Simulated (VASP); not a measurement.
Runs of VASP 6.6.1 on Nb. The structure is that of space group Im-3m (No. 229), or close to it. The cells are those of the table. 

| level | spin | cell | k mesh | smearing | gap on the mesh (eV) | pressure (GPa) |
| --- | --- | --- | --- | --- | --- | --- |
| pbesol exchange, pbe correlation | collinear | a = 2.803 Å, angles 109.5°, 1 atom | 11 × 11 × 11 | fermi-dirac 0.15 eV | none | (b) |
| revPBE | off | a = 2.882 Å, angles 109.5°, 1 atom | 6 × 6 × 6 | fermi-dirac 0.05 eV | none | -3.6 |
| PBE | off | a = 2.901 Å, angles 109.2, 109.2, 110.0°, 1 atom | 9 × 9 × 9 | fermi-dirac 0.05 eV | none | -6.3 |
| PBE | off | a = 2.882 Å, angles 109.5°, 1 atom | 9 × 9 × 9 | fermi-dirac 0.05 eV | none | -3.3 |
| PBE | off | a = 2.921 Å, angles 108.9, 108.9, 110.5°, 1 atom | 9 × 9 × 9 | fermi-dirac 0.05 eV | none | (a) |

Alike in all rows: task single point; potentials or basis VASP PAW PBE potentials, release 64 (Nb_sv); cutoff (eV) 500.

Task: Estimate the missing entries.

Result: (a) -9.1; (b) 5.7.

Caveats: some runs use coarse meshes; the cell stands under tension (at least some runs); the PAW data sets were made with another functional, which shifts forces and pressure a little (at least some runs); the cell stands under pressure (at least some runs).

A k mesh can miss the band edges, and the runs leave out spin-orbit coupling on Nb.

A gap of «none» marks levels without a gap at the run's occupations.

Run times: 5 timed runs behind this took 6.2 to 26 s of wall time each (median 13 s), on one MPI rank of Intel Xeon 8259CL or Intel Xeon Platinum 8259CL (Skylake/Cascade Lake). For example: revPBE single point, 6.2 s; PBE single point (3 runs), 7.7 to 15 s each. Launch command: `mpirun -np 1 vasp_std > vasp.out`. This isn't a like-for-like benchmark. The hosts were shared with other jobs, which can slow a run.
